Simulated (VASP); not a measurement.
# Cs (Im-3m) in VASP: further runs

The runs below take Cs through band structure, with PBE.

Everything below comes from runs of VASP 6.6.1. Logs are shortened: lines on timing, memory, paths and dates and some standing lists are left out, and cuts for length are marked.

### 1 The cell of the first run

The structure is cubic, space group Im-3m (No. 229). Conventional cell: a = 6.257 Å, b = 6.257 Å, c = 6.257 Å, α = 90.00°, β = 90.00°, γ = 90.00°.

### 2 Band structure, PBE

INCAR

```
GGA = PE
ISMEAR = 1
SIGMA = 0.1
LWAVE = F
LCHARG = F
NBANDS = 16
PREC = Accurate
LASPH = T
LREAL = F
ALGO = Normal
EDIFF = 1E-6
NELM = 120
GGA_COMPAT = F
ENCUT = 250
```

KPOINTS

```
Automatic mesh
0
Gamma
  7 7 7
  0 0 0
```

KPOINTS_OPT

```
path GHNGPH,PN
12
line-mode
reciprocal
 0.0000000000  0.0000000000  0.0000000000  G
 0.5000000000 -0.5000000000  0.5000000000  H

 0.5000000000 -0.5000000000  0.5000000000  H
 0.0000000000  0.0000000000  0.5000000000  N

 0.0000000000  0.0000000000  0.5000000000  N
 0.0000000000  0.0000000000  0.0000000000  G

 0.0000000000  0.0000000000  0.0000000000  G
 0.2500000000  0.2500000000  0.2500000000  P

 0.2500000000  0.2500000000  0.2500000000  P
 0.5000000000 -0.5000000000  0.5000000000  H

 0.2500000000  0.2500000000  0.2500000000  P
 0.0000000000  0.0000000000  0.5000000000  N
```

POSCAR

```
Cs
1.0
   -3.1284650614      3.1284650614      3.1284650614
    3.1284650614     -3.1284650614      3.1284650614
    3.1284650614      3.1284650614     -3.1284650614
Cs
1
Direct
    0.0000000000      0.0000000000      0.0000000000
```

Potentials or basis: VASP PAW PBE potentials, release 64 (Cs_sv).

The run is started by

```
cat potpaw_PBE.64/Cs_sv/POTCAR > POTCAR
mpirun -np 1 vasp_std > vasp.out
```

OUTCAR:

```text
GGA = PE
   ISMEAR = 1
   PREC = Accurate
   LASPH = T
   LREAL = F
   EDIFF = 1E-6
   NELM = 120
   ENCUT = 250

 Found     20 irreducible k-points:

 Following reciprocal coordinates:
            Coordinates               Weight
  0.000000  0.000000  0.000000      1.000000
  0.142857  0.000000  0.000000     12.000000
  0.285714  0.000000  0.000000     12.000000
  0.428571  0.000000  0.000000     12.000000
  0.142857  0.142857  0.000000     24.000000
  0.285714  0.142857  0.000000     48.000000
   k-points           NKPTS =     20   k-points in BZ     NKDIM =     20   number of bands    NBANDS=     16
   number of dos      NEDOS =    301   number of ions     NIONS =      1
   total plane-waves  NPLWV =  21952
   dimension x,y,z NGX =    28 NGY =   28 NGZ =   28
   dimension x,y,z NGXF=    56 NGYF=   56 NGZF=   56
   ions per type =               1
   NGX,Y,Z   is equivalent  to a cutoff of   8.59,  8.59,  8.59 a.u.
   NGXF,Y,Z  is equivalent  to a cutoff of  17.18, 17.18, 17.18 a.u.
 SYSTEM =  unknown system
   PREC   = accura    normal or accurate (medium, high low for compatibility)
   ISTART =      0    job   : 0-new  1-cont  2-samecut
   ICHARG =      2    charge: 1-file 2-atom 10-const
   ISPIN  =      1    spin polarized calculation?
   LNONCOLLINEAR =      F non collinear calculations
   LSORBIT =      F    spin-orbit coupling
   LASPH  =      T    aspherical Exc in radial PAW
   ENCUT  =  250.0 eV  18.37 Ry    4.29 a.u.   6.99  6.99  6.99*2*pi/ulx,y,z
   NELM   =    120;   NELMIN=  2; NELMDL= -5     # of ELM steps
   EDIFF  = 0.1E-05   stopping-criterion for ELM
   LREAL  =      F    real-space projection
   EDIFFG = 0.1E-04   stopping-criterion for IOM
   NSW    =      0    number of steps for IOM
   IBRION =     -1    ionic relax: 0-MD 1-quasi-New 2-CG
   NFREE  =      0    steps in history (QN), initial steepest desc. (CG)
   ISIF   =      2    stress and relaxation
   ISYM   =      2    0-nonsym 1-usesym 2-fastsym
   POTIM  = 0.5000    time-step for ionic-motion
   TEBEG  =    0.0;   TEEND  =   0.0 temperature during run

   SCALEE = 1.0000    scale energy and forces
   PSTRESS=    0.0 pullay stress
   NELECT =       9.0000    total number of electrons
   NUPDOWN=      -1.0000    fix difference up-down
   EMIN   =  10.00;   EMAX   =-10.00  energy-range for DOS
   EFERMI =   0.00;   METHOD = LEGACY
   ISMEAR =     1;   SIGMA  =   0.10  broadening in eV -4-tet -1-fermi 0-gaus
   EFERMI_NEDOS =   21; number of points for ismear=-14 and -15
   IALGO  =     38    algorithm
   IMIX   =      4    mixing-type and parameters
     AMIX     =   0.40;   BMIX     =  1.00
     AMIX_MAG =   1.60;   BMIX_MAG =  1.00
  volume/ion in A,a.u.               =     122.48       826.51
  Fermi-wavevector in a.u.,A,eV,Ry     =   0.685706  1.295796  6.397353  0.470192
  Thomas-Fermi vector in A             =   1.765724
   LORBIT       =      0    0 simple, 1 ext, 2 COOP (PROOUT), +10 PAW based schemes
   GGA     = PE    functional components
   LHFCALC =     F    Hartree Fock is set to
   AEXX    =    0.0000 exact exchange contribution
   IVDW    =     0    specifies the selected vdW correction
   LEPSILON=     F    determine dielectric tensor
   LRPA    =     F    only Hartree local field effects (RPA)

   CSHIFT  =0.1000    complex shift for real part using Kramers Kronig

   OMEGAMAX=  -1.0    maximum frequency
 non-spin polarized calculation
 Methfessel and Paxton  Order N= 1 SIGMA  =   0.10
  energy-cutoff  :      250.00
  volume of cell :      122.48
 maximum number of plane-waves:      1115
   NGX = 13   NGY = 13   NGZ = 13

 number of electron       8.9999986 magnetization

 Free energy of the ion-electron system (eV)
  ---------------------------------------------------
  ext. energy  EPLUGINS =         0.00000000
  ---------------------------------------------------
  free energy    TOTEN  =        -0.85127475 eV

  energy without entropy =       -0.84995417  energy(sigma->0) =       -0.85083455

 E-fermi :   0.3082     XC(G=0):  -5.2528

 val. band max:        0.2869604206   @ k =  -0.2857   0.4286   0.1429
 cond. band min:       0.3687462181   @ k =  -0.4286   0.4286   0.1429
 fundamental gap:      0.0817857975
 Fermi energy:         0.3081616316

 k-point     1 :       0.0000    0.0000    0.0000
  band No.  band energies     occupation
      1     -23.5892      2.00000
      2     -10.3460      2.00000
      3     -10.3460      2.00000
      4     -10.3460      2.00000
      5      -1.3134      2.00000
      6       2.7550      0.00000
[... 8 lines left out ...]
     15       8.3743      0.00000
     16       8.3743      0.00000

 k-point     2 :       0.1429    0.0000    0.0000
  band No.  band energies     occupation
      1     -23.5885      2.00000
      2     -10.3673      2.00000
      3     -10.3531      2.00000
      4     -10.3460      2.00000
      5      -1.1040      2.00000
      6       2.5128      0.00000
[... 8 lines left out ...]
     15       7.2440      0.00000
     16       8.0879      0.00000

 k-point     3 :       0.2857    0.0000    0.0000
  band No.  band energies     occupation
      1     -23.5865      2.00000
      2     -10.4142      2.00000
      3     -10.3688      2.00000
      4     -10.3460      2.00000
      5      -0.5329      2.00000
      6       1.8467     -0.00000
[... 8 lines left out ...]
     15       7.3629      0.00000
     16       7.8317      0.00000

 k-point     4 :       0.4286    0.0000    0.0000
  band No.  band energies     occupation
      1     -23.5848      2.00000
      2     -10.4508      2.00000
      3     -10.3813      2.00000
      4     -10.3460      2.00000
      5       0.1813      2.07035
      6       1.2545     -0.00000
[... 8 lines left out ...]
     15       8.5739      0.00000
     16       8.7099      0.00000

 k-point     5 :       0.1429    0.1429    0.0000
  band No.  band energies     occupation
      1     -23.5870      2.00000
      2     -10.3994      2.00000
      3     -10.3614      2.00000
      4     -10.3510      2.00000
      5      -0.7103      2.00000
      6       2.0875     -0.00000
[... 8 lines left out ...]
     15       7.4798      0.00000
     16       8.0654      0.00000

 k-point     6 :       0.2857    0.1429    0.0000
  band No.  band energies     occupation
      1     -23.5852      2.00000
      2     -10.4344      2.00000
      3     -10.3802      2.00000
      4     -10.3529      2.00000
      5      -0.0294      2.00002
      6       1.5251     -0.00000
[... 8 lines left out ...]
     15       8.3001      0.00000
     16       8.5930      0.00000

 [... further k-points ...]
[... 5 lines left out ...]
  --------------------------------------------------------------------------------------
  -------------------------------------------------------------------------------------
  Total       -0.0871581     -0.0871581     -0.0871581      0.0000000      0.0000000     -0.0000000
  in kB       -1.1401565     -1.1401565     -1.1401565      0.0000000      0.0000000     -0.0000000
  external PRESSURE =      -1.1401565 kB  Pullay stress =       0.0000000 kB

 VOLUME and BASIS-vectors are now :
 -----------------------------------------------------------------------------
  energy-cutoff  :      250.00
  volume of cell :      122.48
      direct lattice vectors                 reciprocal lattice vectors
    -3.128465061  3.128465061  3.128465061     0.000000000  0.159822785  0.159822785
     3.128465061 -3.128465061  3.128465061     0.159822785  0.000000000  0.159822785
     3.128465061  3.128465061 -3.128465061     0.159822785  0.159822785  0.000000000

 POSITION                                       TOTAL-FORCE (eV/Angst)
 -----------------------------------------------------------------------------------
      0.00000      0.00000      0.00000         0.000000      0.000000     -0.000000
 -----------------------------------------------------------------------------------
    total drift:                                0.000000     -0.000000     -0.000000

  FREE ENERGIE OF THE ION-ELECTRON SYSTEM (eV)
  ---------------------------------------------------
  free  energy   TOTEN  =        -0.8512747472 eV

  energy  without entropy=       -0.8499541666  energy(sigma->0) =       -0.85083455
```

It took 11 s on 1 thread of Intel Xeon 6975P-C (Granite Rapids), shared host; peak memory 0.15 GiB.

Results:

- Free energy: -0.8513 eV
- Band gap along the path: zero within the smearing

Levels at the corners of the path, in eV from the Fermi level:
```tsv
point	band 1	band 2	band 3	band 4	band 5	band 6	band 7	band 8
Γ	-23.90	-10.65	-10.65	-10.65	-1.62	2.45	2.45	2.45
H	-23.89	-10.73	-10.73	-10.73	0.69	0.69	2.85	2.85
H	-23.89	-10.73	-10.73	-10.73	0.69	0.69	2.85	2.85
N	-23.89	-10.76	-10.69	-10.65	0.05	0.80	1.64	3.08
N	-23.89	-10.76	-10.69	-10.65	0.05	0.80	1.64	3.08
Γ	-23.90	-10.65	-10.65	-10.65	-1.62	2.45	2.45	2.45
Γ	-23.90	-10.65	-10.65	-10.65	-1.62	2.45	2.45	2.45
P	-23.89	-10.71	-10.71	-10.71	0.97	0.97	0.97	2.21
P	-23.89	-10.71	-10.71	-10.71	0.97	0.97	0.97	2.21
H	-23.89	-10.73	-10.73	-10.73	0.69	0.69	2.85	2.85
P	-23.89	-10.71	-10.71	-10.71	0.97	0.97	0.97	2.21
N	-23.89	-10.76	-10.69	-10.65	0.05	0.80	1.64	3.08
```

Caveat: the cutoff is under 1.25 times the usual one of these potentials, so pressure, stress and relaxed cells hold a basis-set (Pulay) error; spin-orbit coupling is left out, which moves the levels of the heavy elements.

### 3 Band structure, PBE

INCAR

```
GGA = PE
ISMEAR = 1
SIGMA = 0.05
LWAVE = F
LCHARG = F
NBANDS = 16
PREC = Accurate
LASPH = T
LREAL = F
ALGO = Normal
EDIFF = 1E-7
NELM = 120
GGA_COMPAT = F
ENCUT = 500
```

KPOINTS

```
Automatic mesh
0
Gamma
  14 14 14
  0 0 0
```

KPOINTS_OPT is that of step 2.

POSCAR is that of step 2.

Potentials or basis: VASP PAW PBE potentials, release 64 (Cs_sv).

The run is started by

```
cat potpaw_PBE.64/Cs_sv/POTCAR > POTCAR
mpirun -np 1 vasp_std > vasp.out
```

Wall time 65 s (1 thread of Intel Xeon 6975P-C (Granite Rapids), shared host); peak memory 0.41 GiB.

Results (log left out):

| Quantity | Value |
| --- | --- |
| Free energy | -0.8477 eV |
| Pressure | -0.1 GPa |
| Band gap along the path | zero within the smearing |

Levels at the corners of the path, in eV from the Fermi level:
```tsv
point	band 2	band 3	band 4	band 5	band 6	band 7
Γ	-10.65	-10.65	-10.65	-1.62	2.45	2.45
H	-10.73	-10.73	-10.73	0.69	0.69	2.85
H	-10.73	-10.73	-10.73	0.69	0.69	2.85
N	-10.76	-10.69	-10.65	0.06	0.81	1.64
N	-10.76	-10.69	-10.65	0.06	0.81	1.64
Γ	-10.65	-10.65	-10.65	-1.62	2.45	2.45
Γ	-10.65	-10.65	-10.65	-1.62	2.45	2.45
P	-10.71	-10.71	-10.71	0.97	0.97	0.97
P	-10.71	-10.71	-10.71	0.97	0.97	0.97
H	-10.73	-10.73	-10.73	0.69	0.69	2.85
P	-10.71	-10.71	-10.71	0.97	0.97	0.97
N	-10.76	-10.69	-10.65	0.06	0.81	1.64
```

Caveat: spin-orbit coupling is left out, which moves the levels of the heavy elements.
